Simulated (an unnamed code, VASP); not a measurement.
## Hf2N in VASP and in the unnamed code

Contents of INCAR:

```
SYSTEM = Hf2N
PREC = Accurate
ENCUT = 520
EDIFF = 1E-7
ISMEAR = 0
SIGMA = 0.15
LREAL = .False.
LASPH = .True.
NELM = 80
ALGO = Normal
ISIF = 2
LWAVE = .False.
LCHARG = .True.
LELF = .True.
LVHAR = .True.
NBANDS = 34
```

File KPOINTS:

```
Automatic mesh
0
Gamma
  8 8 12
  0 0 0
```

The input POSCAR:

```
Hf2N
1.0
    4.8845074885      0.0000000000      0.0000000000
    0.0000000000      5.2521585898      0.0000000000
    0.0000000000      0.0000000000      3.2005839592
Hf N
4 2
Direct
    0.2816036895      0.3092031779      0.0000000000
    0.7183963105      0.6907968221      0.0000000000
    0.7816036895      0.1907968221      0.5000000000
    0.2183963105      0.8092031779      0.5000000000
    0.0000000000      0.0000000000      0.0000000000
    0.5000000000      0.5000000000      0.5000000000
```

Input for the unnamed code:

```yaml
crystal:
  lattice:
    - [4.8845074885, 0.0, 0.0]
    - [0.0, 5.2521585898, 0.0]
    - [0.0, 0.0, 3.2005839592]
  atoms:
    - { symbol: Hf, position: [0.2816036895, 0.3092031779, 0.0] }
    - { symbol: Hf, position: [0.7183963105, 0.6907968221, 0.0] }
    - { symbol: Hf, position: [0.7816036895, 0.1907968221, 0.5] }
    - { symbol: Hf, position: [0.2183963105, 0.8092031779, 0.5] }
    - { symbol: "N", position: [0.0, 0.0, 0.0] }
    - { symbol: "N", position: [0.5, 0.5, 0.5] }
basis:
  ecutwfc: 520.0
kpoints:
  mp_grid: { grid: [8, 8, 12] }
hamiltonian:
  xc: lda
  pseudopotentials: { kind: paw, paw: { folder: soft_1 } }
scf:
  occupations: { method: gaussian, width: 0.15 }
output:
  forces: true
  stress: true
  eigenvalues: true
```

Change from the starting cell: mode 4 frozen in at -0.102 Å, normal strain along x -0.0700.

Alike in both runs: task single point; functional LDA; k mesh 8 × 8 × 12; occupations gaussian, width 0.15 eV; no spin polarisation.

|  | VASP | unnamed code |
| --- | --- | --- |
| version | VASP 6.6.1 | unnamed code |
| potentials or method | VASP PAW LDA potentials, release 64 (Hf_pv, N), cutoff 520 eV | scalar-relativistic, plane waves, PAW |
| valence electrons in the cell | 50 | 114 |

```tsv
	VASP	unnamed code	unnamed code less VASP
gap on the k mesh at the Fermi level (eV)	none	none	-
pressure (GPa)	17.8	17.8	-0.06
traceless stress, the component that is largest in VASP (GPa)	8.73	8.67	-0.056
rms of the force components (eV/Å)	0.142	0.145	+0.0026
```

LDA's correlation is that of Perdew and Zunger in VASP and of Perdew and Wang (1992) in the unnamed code. Atom by atom the forces differ by 0.003 eV/Å (rms over components). A gap of «none» marks a metal or a gap that the smearing closes. VASP's potentials hold 50 valence electrons a cell and the unnamed code's 114, so a difference there can come from the potentials and not from the codes.

Spin-orbit coupling is off throughout.

Time and hardware:

- unnamed code: 48 s of wall time on 4 threads of an Arm Neoverse N1, started by `dft run input.yaml --threads 4 --pin off --max-ram 8192MiB --backend cpu --events-out ev --progress --plain --runs-dir out`.

Each time is that of a single run on a shared host, so it is rough. A run may also have computed things that aren't shown. The unnamed code was a development build.
